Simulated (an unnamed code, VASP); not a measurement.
# Al2Cu: VASP beside the unnamed code

```
Al Cu
1.0
    -2.02736    2.02736    2.78098
     2.02736   -2.02736    2.78098
     2.02736    2.02736   -2.78098
Al Cu
2 1
Cartesian
  0.0000 2.0274 1.3905
  2.0274 0.0000 1.3905
  0.0000 0.0000 2.7810
```

Change from the starting cell: strain +0.000 along x and y, -0.030 along z, atoms carried along.

Alike in both runs: task single point; functional r2SCAN; k mesh 16 × 16 × 16; occupations gaussian, width 0.15 eV; no spin polarisation.

```csv
,VASP,unnamed code
version,VASP 6.6.1,unnamed code
potentials or method,"VASP PAW PBE potentials, release 64 (Al, Cu)","scalar-relativistic, plane waves, PAW"
plane-wave cutoff (eV),520,500
valence electrons in the cell,17,25
```

VASP gave:

| Item | Value |
| --- | --- |
| gap on the k mesh at the Fermi level (eV) | none |
| pressure (GPa) | 3.4 |
| traceless stress, the component that is largest in VASP (GPa) | 2.56 |

Question: Which values does the unnamed code return?

Answer: gap on the k mesh at the Fermi level (eV): none; pressure (GPa): 3.6; traceless stress, the component that is largest in VASP (GPa): 2.57.

VASP's potentials were made for PBE, not for r2SCAN. A gap of «none» marks a metal or a gap that the smearing closes. With one functional, cell and mesh, what is left measures potentials, basis and numerics. VASP's potentials hold 17 valence electrons a cell and the unnamed code's 25, so a difference there can come from the potentials and not from the codes.

Run times:

|  | VASP | unnamed code |
| --- | --- | --- |
| wall time | not given | 15 s |
| run on | 1 core | 2 threads |
| processor | Intel Xeon 6975P-C (Granite Rapids) | Intel Xeon Platinum 8375C (Ice Lake) |
| launch command | `mpirun -np 1 vasp_std > vasp.out` | `dft run input.yaml --threads 2 --pin off --max-ram 5120MiB --backend cpu --events-out ev --progress --plain --runs-dir out` |

Each run was timed once on a shared host, so it is rough. A run may also have computed things that aren't shown. The unnamed code was a development build.
